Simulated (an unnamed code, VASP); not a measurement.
Two plane-wave programs on AlN

File POSCAR:

```
AlN
1.0
    3.1600000000      0.0000000000      0.0000000000
   -1.5800000000      2.7366402759      0.0000000000
    0.0000000000      0.0000000000     28.0000000000
Al N
1 1
Direct
    0.3333333333      0.6666666667      0.5051071429
    0.6666666667      0.3333333333      0.4948928571
```

File INCAR.step1:

```
SYSTEM = AlN
PREC     = Accurate       ! precision mode
ENCUT    = 580            ! plane-wave cutoff, eV
ISMEAR   = 0              ! smearing method
SIGMA    = 0.02           ! smearing width, eV
LREAL    = .FALSE.        ! projectors in reciprocal space
LASPH    = .TRUE.         ! aspherical terms in the spheres
NELM     = 120            ! most SCF steps
LDIPOL   = .TRUE.       
IDIPOL   = 3            
DIPOL    = 0.5 0.5 0.500
NBANDS   = 11             ! bands
GGA      = PE             ! functional
ALGO     = Normal         ! electronic algorithm
EDIFF    = 1E-5           ! SCF threshold, eV
LWAVE    = .TRUE.         ! write WAVECAR
LCHARG   = .FALSE.        ! write CHGCAR
GGA_COMPAT= .FALSE.      
NELMDL   = -8
```

The input INCAR.step2:

```
SYSTEM = AlN
PREC     = Accurate       ! precision mode
ENCUT    = 580            ! plane-wave cutoff, eV
EDIFF    = 1E-6           ! SCF threshold, eV
ISMEAR   = 0              ! smearing method
SIGMA    = 0.02           ! smearing width, eV
LREAL    = .FALSE.        ! projectors in reciprocal space
LASPH    = .TRUE.         ! aspherical terms in the spheres
NELM     = 120            ! most SCF steps
ALGO     = Normal         ! electronic algorithm
ISIF     = 2              ! what is computed and relaxed
LWAVE    = .FALSE.        ! write WAVECAR
LCHARG   = .FALSE.        ! write CHGCAR
LDIPOL   = .TRUE.       
IDIPOL   = 3            
DIPOL    = 0.5 0.5 0.500
METAGGA  = R2SCAN         ! meta-GGA
LMIXTAU  = .TRUE.       
NBANDS   = 11             ! bands
ISTART   = 1            
GGA_COMPAT= .FALSE.
```

File KPOINTS:

```
regular mesh
0
G
  9 9 1
  0 0 0
```

Input for the unnamed code:

```yaml
crystal:
  lattice:
    - [3.16, 0.0, 0.0]
    - [-1.58, 2.7366402759, 0.0]
    - [0.0, 0.0, 28.0]
  atoms:
    - { symbol: Al, position: [0.3333333333, 0.6666666667, 0.5051071429] }
    - { symbol: "N", position: [0.6666666667, 0.3333333333, 0.4948928571] }
  periodic: [true, true, false]
basis:
  ecutwfc: 500
kpoints:
  mp_grid: { grid: [9, 9, 1] }
hamiltonian:
  xc: r2scan
scf:
  occupations: { method: gaussian, width: 0.02 }
output:
  forces: true
  stress: true
  eigenvalues: true
```

Alike in both runs: task single point; functional r2SCAN; k mesh 9 × 9 × 1; occupations gaussian, width 0.02 eV; no spin polarisation.

|  | VASP | unnamed code |
| --- | --- | --- |
| version | VASP 6.6.1 | unnamed code |
| potentials or method | VASP PAW PBE potentials, release 64 (Al, N), cutoff 580 eV | scalar-relativistic, plane waves, PAW |
| valence electrons in the cell | 8 | 8 |

The unnamed code gave:

| Quantity | Value |
| --- | --- |
| gap on the k mesh at the Fermi level (eV) | 2.71 |
| least direct gap on the mesh (eV) | 3.28 |
| rms of the force components (eV/Å) | 1.123 |

**Question.** What did VASP give for the same quantities?

**Answer.** gap on the k mesh at the Fermi level (eV): 2.71; least direct gap on the mesh (eV): 3.28; rms of the force components (eV/Å): 1.131.

VASP's potentials were made for PBE, not for r2SCAN. Atom by atom the forces differ by 0.008 eV/Å (rms over components). The functional is the same, so the differences come from potentials, cutoffs and numerics.

Run times:

- unnamed code: 2.3 s of wall time on 4 threads of an Intel Xeon 6975P-C (Granite Rapids), started by `dft run input.yaml --threads 4 --pin off --max-ram 12288MiB --backend cpu --events-out ev --progress --plain --runs-dir out`.

Each run was timed once on a shared host, so it is rough. A time includes anything else that the run computed. The unnamed code was a development build.
